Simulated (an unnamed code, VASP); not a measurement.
## Cd2TeO in VASP and in the unnamed code

POSCAR

```
Cd2TeO
1.0
    4.1626559419      0.0000000000      0.0000000000
    0.0000000000      4.1626559419      0.0000000000
    0.0000000000      0.0000000000      5.3461558521
O Cd Te
1 2 1
Direct
    0.0000000000      0.0000000000      0.0000000000
    0.0000000000      0.5000000000      0.8398944356
    0.5000000000      0.0000000000      0.1601055644
    0.5000000000      0.5000000000      0.5000000000
```

The input INCAR.step1:

```
SYSTEM = Cd2TeO
PREC = Accurate
ENCUT = 520
ISMEAR = -1
SIGMA = 0.02
LREAL = .FALSE.
LASPH = .TRUE.
NELM = 100
NBANDS = 26
GGA = PE
ALGO = Normal
EDIFF = 1E-4
LWAVE = .TRUE.
LCHARG = .FALSE.
```

INCAR.step2

```
SYSTEM = Cd2TeO
PREC = Accurate
ENCUT = 520
EDIFF = 1E-6
ISMEAR = -1
SIGMA = 0.02
LREAL = .FALSE.
LASPH = .TRUE.
NELM = 100
ALGO = Normal
ISIF = 2
LWAVE = .FALSE.
LCHARG = .FALSE.
METAGGA = R2SCAN
LMIXTAU = .TRUE.
NBANDS = 26
ISTART = 1
```

File KPOINTS:

```
regular mesh
0
G
  6 6 4
  0 0 0
```

Input for the unnamed code:

```yaml
crystal:
  lattice:
    - [4.1626559419, 0.0, 0.0]
    - [0.0, 4.1626559419, 0.0]
    - [0.0, 0.0, 5.3461558521]
  atoms:
    - { symbol: O, position: [0.0, 0.0, 0.0] }
    - { symbol: Cd, position: [0.0, 0.5, 0.8398944356] }
    - { symbol: Te, position: [0.5, 0.5, 0.5] }
    - { symbol: Cd, position: [0.5, 0.0, 0.1601055644] }
kpoints:
  mp_grid: { grid: [6, 6, 4] }
hamiltonian:
  xc: r2scan
scf:
  occupations: { method: fermi_dirac, width: 0.02 }
  n_extra_bands: 5
output:
  forces: true
  stress: true
  eigenvalues: true
```

Alike in both runs: task single point; functional r2SCAN; k mesh 6 × 6 × 4; occupations fermi-dirac, width 0.02 eV; no spin polarisation.

|  | VASP | unnamed code |
| --- | --- | --- |
| version | VASP 6.6.1 | unnamed code |
| potentials or method | VASP PAW PBE potentials, release 64 (O, Cd, Te) | plane waves, PAW |
| plane-wave cutoff (eV) | 520 | 500 |
| valence electrons in the cell | 36 | 62 |

VASP gave:

```
pressure (GPa)                     : 2.7
rms of the force components (eV/Å) : 0.003
```

Task: Which values does the unnamed code return?

Result: Pressure (GPa): 2.1; rms of the force components (eV/Å): 0.019.

VASP's potentials were made for PBE, not for r2SCAN. VASP's potentials hold 36 valence electrons a cell and the unnamed code's 62, so a difference there can come from the potentials and not from the codes.

Spin-orbit coupling is off throughout.

Run times:

- unnamed code: 8.4 s of wall time on 2 threads of an Arm Neoverse V2, started by `dft run input.yaml --threads 2 --pin off --max-ram 2764MiB --backend cpu --events-out ev --progress --plain --runs-dir out`.

Each time is that of a single run on a host shared with other jobs, which can slow it. A time includes anything else that the run computed. The unnamed code was a development build. These times show the scale of the cost.
